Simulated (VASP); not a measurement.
# InGaSe: single point with PBE

Crystal: InGaSe.

```
CELL_PARAMETERS angstrom
4.10941 0.00000 0.00000
0.00000 4.10941 0.00000
0.00000 0.00000 5.48164
ATOMIC_POSITIONS crystal
In 0.50000 0.50000 0.50000
Ga 0.50000 0.50000 0.00000
Se 0.00000 0.00000 0.50000
```

The cell was generated, and may not be a known phase.

| Quantity | Value |
| --- | --- |
| Program | VASP 6.6.1 |
| Task | single point |
| Functional | PBE |
| Potentials or basis | VASP PAW PBE potentials, release 64 (In_d, Ga_d, Se) |
| Cutoff | 500 eV |
| k mesh | 4 × 4 × 3 |
| Occupations | gaussian, width 0.15 eV |
| Spin | no spin polarisation |
| Dipole correction | no |
| Further INCAR settings | ALGO = Normal; EDIFF = 1e-06; NBANDS = 23 |

* Pressure: 0.0 GPa
* Band gap on the k mesh: zero (bands 16 and 17 overlap by 1.21 eV)

Stress tensor (GPa, compression positive):
```
-0.27  0.00  0.00
 0.00 -0.27  0.00
 0.00  0.00  0.54
```

Levels at points of the mesh, in eV from the Fermi level:
| k point | band 13 | band 14 | band 15 | band 16 | band 17 | band 18 | band 19 | band 20 |
| --- | --- | --- | --- | --- | --- | --- | --- | --- |
| (0.00, 0.00, 0.00) | -3.33 | -2.34 | -2.34 | -1.48 | 0.81 | 3.09 | 3.09 | 4.53 |
| (0.50, 0.00, 0.00) | -3.35 | -1.69 | -1.34 | -1.16 | -0.66 | 2.07 | 2.37 | 3.09 |
| (0.50, 0.50, 0.00) | -4.31 | -4.31 | -1.36 | -1.09 | -0.69 | 1.03 | 1.03 | 4.59 |

Run time: 17 s on 1 thread of Intel Xeon 8481C, on a shared host, peak memory 0.19 GiB.

Caveat: the k points lie up to 0.38 Å⁻¹ apart, too coarse for converged energies and pressures of a metal; spin-orbit coupling is left out, which moves the levels of the heavy elements.
